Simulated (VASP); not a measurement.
# Ge (P6_3/mmc) in VASP: notebook

Ge is run at these levels: PBE; tasks: single point.

All numbers are computed with VASP 6.6.1; they aren't measurements. Logs are shortened: lines on timing, memory, paths and dates and some standing lists are left out, and cuts for length are marked.

## Step 1: The cell of the first run

The structure is hexagonal, space group P6_3/mmc (No. 194). The conventional cell has a = 3.919 Å, b = 3.919 Å, c = 19.200 Å, α = 90.00°, β = 90.00°, γ = 120.00°. Ge (site symmetry 3m) has 4 Ge at 2.40 Å within 3.2 Å. Within 3.2 Å of Ge (site symmetry 3m) lie 4 Ge at 2.40 Å. Ge (site symmetry 3m) has 4 Ge at 2.40 Å within 3.2 Å.

The cell was generated, and may not be a known phase.

## Step 2: Single point, PBE

The input, INCAR:

```
SYSTEM = Ge
PREC = Accurate
ENCUT = 520
EDIFF = 1E-6
ISMEAR = 0
SIGMA = 0.1
LREAL = .FALSE.
LASPH = .TRUE.
NELM = 80
ALGO = Normal
ISIF = 2
LWAVE = .FALSE.
LCHARG = .FALSE.
GGA = PE
NBANDS = 96
```

The input, KPOINTS:

```
regular mesh
0
G
  6 6 1
  0 0 0
```

The input, POSCAR:

```
Ge
1.0
    3.9191847400      0.0000000000      0.0000000000
   -1.9595923700      3.3941135400      0.0000000000
    0.0000000000      0.0000000000     19.1999887400
Ge
12
Direct
    0.0000000000      0.0000000000      0.1875000000
    0.0000000000      0.0000000000      0.6875000000
    0.0000000000      0.0000000000      0.3125000000
    0.0000000000      0.0000000000      0.8125000000
    0.3333333300      0.6666666700      0.5208299800
    0.6666666700      0.3333333300      0.0208299800
    0.3333333300      0.6666666700      0.9791700200
    0.6666666700      0.3333333300      0.4791700200
    0.3333333300      0.6666666700      0.6458299800
    0.6666666700      0.3333333300      0.1458299800
    0.3333333300      0.6666666700      0.8541700200
    0.6666666700      0.3333333300      0.3541700200
```

Potentials or basis: VASP PAW PBE potentials, release 64 (Ge_d).

Launch:

```console
> cat potpaw_PBE.64/Ge_d/POTCAR > POTCAR
> mpirun -np 1 vasp_std > vasp.out
```

OUTCAR:

```text
SYSTEM = Ge
   PREC = Accurate
   ENCUT = 520
   EDIFF = 1E-6
   ISMEAR = 0
   LREAL = .FALSE.
   LASPH = .TRUE.
   NELM = 80
   ISIF = 2
   GGA = PE

 ion  position               nearest neighbor table
   1  0.000  0.000  0.188-   3 2.40  10 2.40  10 2.40  10 2.40
   2  0.000  0.000  0.688-   4 2.40   9 2.40   9 2.40   9 2.40
   3  0.000  0.000  0.312-   1 2.40  12 2.40  12 2.40  12 2.40
   4  0.000  0.000  0.812-   2 2.40  11 2.40  11 2.40  11 2.40
   5  0.333  0.667  0.521-   8 2.40   8 2.40   8 2.40   9 2.40
   6  0.667  0.333  0.021-   7 2.40   7 2.40   7 2.40  10 2.40
   7  0.333  0.667  0.979-   6 2.40   6 2.40   6 2.40  11 2.40
   8  0.667  0.333  0.479-   5 2.40   5 2.40   5 2.40  12 2.40
   9  0.333  0.667  0.646-   5 2.40   2 2.40   2 2.40   2 2.40
  10  0.667  0.333  0.146-   6 2.40   1 2.40   1 2.40   1 2.40
  11  0.333  0.667  0.854-   7 2.40   4 2.40   4 2.40   4 2.40
  12  0.667  0.333  0.354-   8 2.40   3 2.40   3 2.40   3 2.40

  LATTYP: Found a hexagonal cell.
 ALAT       =     3.9191847400
 C/A-ratio  =     4.8989751731

  Lattice vectors:

 A1 = (   3.9191847400,   0.0000000000,   0.0000000000)
 A2 = (  -1.9595923700,   3.3941135400,   0.0000000000)
 A3 = (   0.0000000000,   0.0000000000,  19.1999887400)

Analysis of symmetry for initial positions (statically):
=====================================================================
 Subroutine PRICEL returns:
 Original cell was already a primitive cell.

 Routine SETGRP: Setting up the symmetry group for a
 hexagonal supercell.

 Subroutine GETGRP returns: Found 24 space group operations
 (whereof 12 operations were pure point group operations)
 out of a pool of 24 trial point group operations.

The static configuration has the point symmetry D_3d.
 The point group associated with its full space group is D_6h.

Analysis of symmetry for dynamics (positions and initial velocities):
=====================================================================
 Subroutine PRICEL returns:
 Original cell was already a primitive cell.

 Routine SETGRP: Setting up the symmetry group for a
 hexagonal supercell.

 Subroutine GETGRP returns: Found 24 space group operations
 (whereof 12 operations were pure point group operations)
 out of a pool of 24 trial point group operations.

The dynamic configuration has the point symmetry D_3d.
 The point group associated with its full space group is D_6h.

 Subroutine INISYM returns: Found 24 space group operations
 (whereof 12 operations are pure point group operations),
 and found     1 'primitive' translations

----------------------------------------------------------------------------------------

                                     Primitive cell

  volume of cell :     255.4013

  direct lattice vectors                    reciprocal lattice vectors
     3.919184740  0.000000000  0.000000000     0.255155107  0.147313870  0.000000000
    -1.959592370  3.394113540  0.000000000     0.000000000  0.294627740  0.000000000
     0.000000000  0.000000000 19.199988740     0.000000000  0.000000000  0.052083364

  length of vectors
     3.919184740  3.919184734 19.199988740     0.294627739  0.294627740  0.052083364

  position of ions in fractional coordinates (direct lattice)
     0.000000000  0.000000000  0.187500000
     0.000000000  0.000000000  0.687500000
     0.000000000  0.000000000  0.312500000
     0.000000000  0.000000000  0.812500000
     0.333333330  0.666666670  0.520829980
     0.666666670  0.333333330  0.020829980
     0.333333330  0.666666670  0.979170020
     0.666666670  0.333333330  0.479170020
     0.333333330  0.666666670  0.645829980
     0.666666670  0.333333330  0.145829980
     0.333333330  0.666666670  0.854170020
     0.666666670  0.333333330  0.354170020

  ion indices of the primitive-cell ions
   primitive index   ion index
                 1           1
                 2           2
                 3           3
                 4           4
                 5           5
                 6           6
                 7           7
                 8           8
                 9           9
                10          10
                11          11
                12          12

----------------------------------------------------------------------------------------

 KPOINTS: regular mesh

Automatic generation of k-mesh.
 Grid dimensions read from file:
 generate k-points for:    6    6    1

 Generating k-lattice:

  Cartesian coordinates                     Fractional coordinates (reciprocal lattice)
     0.042525851  0.024552312  0.000000000     0.166666667  0.000000000  0.000000000
     0.000000000  0.049104623  0.000000000     0.000000000  0.166666667  0.000000000
     0.000000000  0.000000000  0.052083364     0.000000000  0.000000000  1.000000000

  Length of vectors
     0.049104623  0.049104623  0.052083364

  Shift w.r.t. Gamma in fractional coordinates (k-lattice)
     0.000000000  0.000000000  0.000000000

 Subroutine IBZKPT returns following result:
 ===========================================

 Found      7 irreducible k-points:

 Following reciprocal coordinates:
            Coordinates               Weight
  0.000000  0.000000  0.000000      1.000000
  0.166667 -0.000000  0.000000      6.000000
  0.333333 -0.000000  0.000000      6.000000
  0.500000 -0.000000  0.000000      3.000000
  0.166667  0.166667  0.000000      6.000000
  0.333333  0.166667  0.000000     12.000000
  0.333333  0.333333  0.000000      2.000000
   k-points           NKPTS =      7   k-points in BZ     NKDIM =      7   number of bands    NBANDS=     96
   number of dos      NEDOS =    301   number of ions     NIONS =     12
   total plane-waves  NPLWV = 129600
   dimension x,y,z NGX =    30 NGY =   30 NGZ =  144
   dimension x,y,z NGXF=    60 NGYF=   60 NGZF=  288
   ions per type =              12
   NGX,Y,Z   is equivalent  to a cutoff of  12.73, 12.73, 12.47 a.u.
   NGXF,Y,Z  is equivalent  to a cutoff of  25.45, 25.45, 24.94 a.u.
 SYSTEM =  Ge
   PREC   = accura    normal or accurate (medium, high low for compatibility)
   ISTART =      0    job   : 0-new  1-cont  2-samecut
   ICHARG =      2    charge: 1-file 2-atom 10-const
   ISPIN  =      1    spin polarized calculation?
   LNONCOLLINEAR =      F non collinear calculations
   LSORBIT =      F    spin-orbit coupling
   LASPH  =      T    aspherical Exc in radial PAW
   ENCUT  =  520.0 eV  38.22 Ry    6.18 a.u.   7.29  7.29 35.70*2*pi/ulx,y,z
   NELM   =     80;   NELMIN=  2; NELMDL= -5     # of ELM steps
   EDIFF  = 0.1E-05   stopping-criterion for ELM
   LREAL  =      F    real-space projection
   EDIFFG = 0.1E-04   stopping-criterion for IOM
   NSW    =      0    number of steps for IOM
   IBRION =     -1    ionic relax: 0-MD 1-quasi-New 2-CG
   NFREE  =      0    steps in history (QN), initial steepest desc. (CG)
   ISIF   =      2    stress and relaxation
   ISYM   =      2    0-nonsym 1-usesym 2-fastsym
   POTIM  = 0.5000    time-step for ionic-motion
   TEBEG  =    0.0;   TEEND  =   0.0 temperature during run
   PSTRESS=    0.0 pullay stress
   NELECT =     168.0000    total number of electrons
   NUPDOWN=      -1.0000    fix difference up-down
   EMIN   =  10.00;   EMAX   =-10.00  energy-range for DOS
   EFERMI =   0.00;   METHOD = LEGACY
   ISMEAR =     0;   SIGMA  =   0.10  broadening in eV -4-tet -1-fermi 0-gaus
   EFERMI_NEDOS =   21; number of points for ismear=-14 and -15
   IALGO  =     38    algorithm
   IMIX   =      4    mixing-type and parameters
     AMIX     =   0.40;   BMIX     =  1.00
     AMIX_MAG =   1.60;   BMIX_MAG =  1.00
  volume/ion in A,a.u.               =      21.28       143.63
  Fermi-wavevector in a.u.,A,eV,Ry     =   1.423760  2.690517 27.580283  2.027094
  Thomas-Fermi vector in A             =   2.544324
   LORBIT       =      0    0 simple, 1 ext, 2 COOP (PROOUT), +10 PAW based schemes
   GGA     = PE    functional components
   LHFCALC =     F    Hartree Fock is set to
   AEXX    =    0.0000 exact exchange contribution
   IVDW    =     0    specifies the selected vdW correction
   LEPSILON=     F    determine dielectric tensor
   LRPA    =     F    only Hartree local field effects (RPA)
 non-spin polarized calculation
 Gauss-broadening in eV      SIGMA  =   0.10
  energy-cutoff  :      520.00
  volume of cell :      255.40
 maximum number of plane-waves:      6929
 NGX is ok and might be reduce to    30

 number of electron     167.9999886 magnetization

 Free energy of the ion-electron system (eV)
  ---------------------------------------------------
  ext. energy  EPLUGINS =         0.00000000
  ---------------------------------------------------
  free energy    TOTEN  =       -53.22357995 eV

  energy without entropy =      -53.22188029  energy(sigma->0) =      -53.22273012

 E-fermi :   5.7884     XC(G=0): -10.2173

 val. band max:        5.6768363988   @ k =   0.0000   0.0000   0.0000
 cond. band min:       5.8729193105   @ k =   0.0000   0.0000   0.0000
 fundamental gap:      0.1960829118
 Fermi energy:         5.7883884523

 k-point     1 :       0.0000    0.0000    0.0000
  band No.  band energies     occupation
      1     -19.3299      2.00000
      2     -19.3299      2.00000
      3     -19.3269      2.00000
      4     -19.3269      2.00000
      5     -19.3237      2.00000
      6     -19.3237      2.00000
[... 88 lines left out ...]
     95       8.6235      0.00000
     96       8.9491      0.00000

 k-point     2 :       0.1667   -0.0000    0.0000
  band No.  band energies     occupation
      1     -19.3497      2.00000
      2     -19.3405      2.00000
      3     -19.3390      2.00000
      4     -19.3371      2.00000
      5     -19.3322      2.00000
      6     -19.3303      2.00000
[... 583 lines left out ...]
     95      11.3605      0.00000
     96      11.6468      0.00000

------------------------ aborting loop because EDIFF is reached ----------------------------------------

  FORCE on cell =-STRESS in cart. coord.  units (eV):
  Direction    XX          YY          ZZ          XY          YZ          ZX
  --------------------------------------------------------------------------------------
  -------------------------------------------------------------------------------------
  Total       13.9379127     13.9379126     14.1190201      0.0000000     -0.0000000      0.0000000
  in kB       87.4349863     87.4349859     88.5711050      0.0000000     -0.0000000      0.0000000
  external PRESSURE =      87.8136924 kB  Pullay stress =       0.0000000 kB

 VOLUME and BASIS-vectors are now :
 -----------------------------------------------------------------------------
  energy-cutoff  :      520.00
  volume of cell :      255.40
      direct lattice vectors                 reciprocal lattice vectors
     3.919184740  0.000000000  0.000000000     0.255155107  0.147313870  0.000000000
    -1.959592370  3.394113540  0.000000000     0.000000000  0.294627740  0.000000000
     0.000000000  0.000000000 19.199988740     0.000000000  0.000000000  0.052083364

 POSITION                                       TOTAL-FORCE (eV/Angst)
 -----------------------------------------------------------------------------------
      0.00000      0.00000      3.60000        -0.000000      0.000000     -0.120239
      0.00000      0.00000     13.19999        -0.000000      0.000000     -0.120239
      0.00000      0.00000      6.00000        -0.000000      0.000000      0.120239
      0.00000      0.00000     15.59999        -0.000000     -0.000000      0.120239
     -0.00000      2.26274      9.99993         0.000000      0.000000      0.010786
      1.95959      1.13137      0.39994        -0.000000     -0.000000      0.010786
     -0.00000      2.26274     18.80005         0.000000      0.000000     -0.010786
      1.95959      1.13137      9.20006         0.000000     -0.000000     -0.010786
     -0.00000      2.26274     12.39993        -0.000000     -0.000000     -0.062396
      1.95959      1.13137      2.79993        -0.000000     -0.000000     -0.062396
     -0.00000      2.26274     16.40005        -0.000000     -0.000000      0.062396
      1.95959      1.13137      6.80006         0.000000     -0.000000      0.062396
 -----------------------------------------------------------------------------------
    total drift:                               -0.000000      0.000000      0.000000

  FREE ENERGIE OF THE ION-ELECTRON SYSTEM (eV)
  ---------------------------------------------------
  free  energy   TOTEN  =       -53.2235799481 eV

  energy  without entropy=      -53.2218802890  energy(sigma->0) =      -53.22273012
```

Run time: 6.2 min. Hardware: 1 thread of AMD EPYC 7R43 (Zen 3), shared host; peak memory 0.36 GiB.

What came out:

```
Free energy            : -53.2236 eV
Pressure               : 8.8 GPa
Largest force          : 0.120 eV/Å
Band gap on the k mesh : 0.20 eV
```

Forces in eV/Å, atoms in the order of the input:
```
Ge   0.000  0.000 -0.120
Ge   0.000  0.000 -0.120
Ge   0.000  0.000  0.120
Ge   0.000  0.000  0.120
Ge   0.000  0.000  0.011
Ge   0.000  0.000  0.011
Ge   0.000  0.000 -0.011
Ge   0.000  0.000 -0.011
Ge   0.000  0.000 -0.062
Ge   0.000  0.000 -0.062
Ge   0.000  0.000  0.062
Ge   0.000  0.000  0.062
```

Stress tensor (GPa, compression positive):
```
8.74 0.00 0.00
0.00 8.74 0.00
0.00 0.00 8.86
```

Levels at points of the mesh, in eV from the valence-band top:
| k point | band 80 | band 81 | band 82 | band 83 | band 84 | band 85 | band 86 | band 87 | band 88 | band 89 |
| --- | --- | --- | --- | --- | --- | --- | --- | --- | --- | --- |
| (0.00, 0.00, 0.00) | -0.54 | -0.54 | -0.09 | 0.00 | 0.00 | 0.20 | 0.38 | 0.55 | 0.67 | 1.11 |
| (0.50, 0.00, 0.00) | -2.70 | -2.18 | -2.17 | -2.06 | -1.56 | 0.42 | 0.66 | 0.73 | 0.99 | 1.18 |

Caveat: the cell stands under pressure.

## Step 3: Single point, PBE

This run uses another cell than the first one, of 23.83 Å³/atom.

The input, INCAR:

```
PREC = Accurate ; ENCUT = 520
EDIFF = 1E-6 ; ISMEAR = 0
SIGMA = 0.1 ; LREAL = F
LASPH = T ; NELM = 80
ALGO = Normal ; ISIF = 2
LWAVE = F ; LCHARG = F
GGA = PE ; NBANDS = 96
```

The input, KPOINTS:

```
Automatic mesh
0
Gamma
  6 6 1
```

The input, POSCAR:

```
Ge
1.0
    4.0740375727      0.0000000000      0.0000000000
   -2.0370187864      3.5282200340      0.0000000000
    0.0000000000      0.0000000000     19.8906136865
Ge
12
Direct
    0.0000000000      0.0000000000      0.1870689505
    0.0000000000      0.0000000000      0.6870689505
    0.0000000000      0.0000000000      0.3129310495
    0.0000000000      0.0000000000      0.8129310495
    0.3333333333      0.6666666667      0.5206929381
    0.6666666667      0.3333333333      0.0206929381
    0.3333333333      0.6666666667      0.9793070619
    0.6666666667      0.3333333333      0.4793070619
    0.3333333333      0.6666666667      0.6456532742
    0.6666666667      0.3333333333      0.1456532742
    0.3333333333      0.6666666667      0.8543467258
    0.6666666667      0.3333333333      0.3543467258
```

Potentials or basis: VASP PAW PBE potentials, release 64 (Ge_d).

Launch:

```console
> cat potpaw_PBE.64/Ge_d/POTCAR > POTCAR
> mpirun -np 1 vasp_std > vasp.out
```

It took 6 min on 1 thread of AMD EPYC 7R43 (Zen 3), shared host; peak memory 0.37 GiB.

The run converged. Its results:

| Item | Value |
| --- | --- |
| Free energy | -54.0053 eV |
| Pressure | 0.2 GPa |
| Largest force | 0.010 eV/Å |
| Band gap on the k mesh | 0.05 eV |

Forces in eV/Å, atoms in the order of the input:
```
Ge   0.000  0.000 -0.010
Ge   0.000  0.000 -0.010
Ge   0.000  0.000  0.010
Ge   0.000  0.000  0.010
Ge   0.000  0.000 -0.006
Ge   0.000  0.000 -0.006
Ge   0.000  0.000  0.006
Ge   0.000  0.000  0.006
Ge   0.000  0.000 -0.008
Ge   0.000  0.000 -0.008
Ge   0.000  0.000  0.008
Ge   0.000  0.000  0.008
```

Levels at points of the mesh, in eV from the valence-band top:
```tsv
k point	band 80	band 81	band 82	band 83	band 84	band 85	band 86	band 87	band 88	band 89
(0.00, 0.00, 0.00)	-0.42	-0.42	-0.37	-0.09	0.00	0.05	0.05	0.12	0.29	0.73
(0.50, 0.00, 0.00)	-2.34	-1.85	-1.84	-1.71	-1.31	0.43	0.56	0.86	1.12	1.13
```
